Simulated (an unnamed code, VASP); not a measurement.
N: VASP beside the unnamed code

```
CELL_PARAMETERS angstrom
-3.52692 0.00000 0.00000
-1.76346 -3.05440 0.00000
-0.14696 0.25453 13.95050
ATOMIC_POSITIONS crystal
N 0.25872 0.40795 0.89540
N 0.29949 0.36718 0.40615
N 0.26525 0.40141 0.81697
N 0.30602 0.36064 0.32772
N 0.65321 0.68013 0.16152
N 0.61244 0.72090 0.65077
N 0.65974 0.67359 0.08310
N 0.61897 0.71436 0.57235
```

Alike in both runs: task single point; functional LDA; k mesh 7 × 7 × 2; occupations gaussian, width 0.05 eV; no spin polarisation.

|  | VASP | unnamed code |
| --- | --- | --- |
| version | VASP 6.6.1 | unnamed code |
| potentials or method | VASP PAW LDA potentials, release 64 (N) | scalar-relativistic, plane waves, PAW |
| plane-wave cutoff (eV) | 520 | 520 |
| valence electrons in the cell | 40 | 40 |

The unnamed code gave:

```
gap on the k mesh at the Fermi level (eV)                     : 6.48
least direct gap on the mesh (eV)                             : 6.65
pressure (GPa)                                                : -0.1
traceless stress, the component that is largest in VASP (GPa) : -0.04
rms of the force components (eV/Å)                            : 0.010
```

Question: Estimate VASP's values.

Answer: gap on the k mesh at the Fermi level (eV): 6.43; least direct gap on the mesh (eV): 6.60; pressure (GPa): 2.1; traceless stress, the component that is largest in VASP (GPa): 4.74; rms of the force components (eV/Å): 0.885.

LDA's correlation is that of Perdew and Zunger in VASP and of Perdew and Wang (1992) in the unnamed code. Atom by atom the forces differ by 0.885 eV/Å (rms over components).

Noted on VASP's run: the standard files for N, O and F lose accuracy on very short bonds.

Run times:

- unnamed code: 8.2 s of wall time on 2 threads of an Intel Xeon Platinum 8259CL (Skylake/Cascade Lake), started by `dft run input.yaml --threads 2 --pin off --max-ram 4096MiB --backend cpu --events-out ev --progress --plain --runs-dir out`.

Each run was timed once on a host shared with other jobs, which can slow it. A time includes anything else that the run computed. The unnamed code was a development build.
